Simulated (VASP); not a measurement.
Set up this calculation in VASP 6.6.1, as the native input.

| Property | Result |
| --- | --- |
| Task | single point |
| Functional | PBE |
| Potentials or basis | VASP PAW PBE potentials, release 64 (Mn_pv, Br) |
| Cutoff | 520 eV |
| k mesh | 6 × 6 × 4 |
| Occupations | gaussian, width 0.1 eV |
| Spin | collinear spin, ferromagnetic start |
| Starting moments | [4.57, 4.57, 0.0, 0.0] μB |
| Dipole correction | no |
| Further INCAR settings | ALGO = Normal; EDIFF = 1e-06; NBANDS = 32 |

The structure of MnBr lies in POSCAR:

```
MnBr
1.0
    1.7075755762     -8.1559111916      0.0000000000
    1.7075755762      8.1559111916      0.0000000000
    0.0000000000      0.0000000000      3.4434422083
Mn Br
2 2
Direct
    0.7949009860      0.2050990140      0.7500000000
    0.2050990140      0.7949009860      0.2500000000
    0.6210151377      0.3789848623      0.7500000000
    0.3789848623      0.6210151377      0.2500000000
```

The input as run:

INCAR

```
PREC     = Accurate       # precision mode
ENCUT    = 520            # plane-wave cutoff, eV
EDIFF    = 1E-6           # SCF threshold, eV
ISMEAR   = 0              # smearing method
SIGMA    = 0.1            # smearing width, eV
LREAL    = False          # projectors in reciprocal space
LASPH    = True           # aspherical terms in the spheres
NELM     = 150            # most SCF steps
ALGO     = Normal         # electronic algorithm
ISIF     = 2              # what is computed and relaxed
LWAVE    = False          # write WAVECAR
LCHARG   = True           # write CHGCAR
ISPIN    = 2              # spin polarisation
MAGMOM   = 4.57 4.57 0 0  # initial moments
LORBIT   = 11             # projections on sites
LMAXMIX  = 4              # l up to which the mixer works
GGA      = PE             # functional
LELF     = True           # ELF
LVHAR    = True         
NBANDS   = 32             # bands
```

KPOINTS

```
regular mesh
0
Gamma
  6 6 4
```

Potentials or basis: VASP PAW PBE potentials, release 64 (Mn_pv, Br).

Run with:

```sh
$ cat potpaw_PBE.64/Mn_pv/POTCAR potpaw_PBE.64/Br/POTCAR > POTCAR
$ mpirun -np 1 vasp_std > vasp.out
```

It gave:

The pressure is 0.0 GPa, the largest force is 0.006 eV/Å and the net moment is 8.09 μB per cell. The site moments are Mn +3.86; Br +0.06 μB. The valence electrons inside the program's atomic spheres are Mn 11.41; Br 4.86.

Caveat: the k points lie up to 0.46 Å⁻¹ apart.

It took 4.2 min on 1 thread of AMD EPYC 9R45 96-Core Processor (Zen 5), with other jobs on the host, peak memory 0.49 GiB.
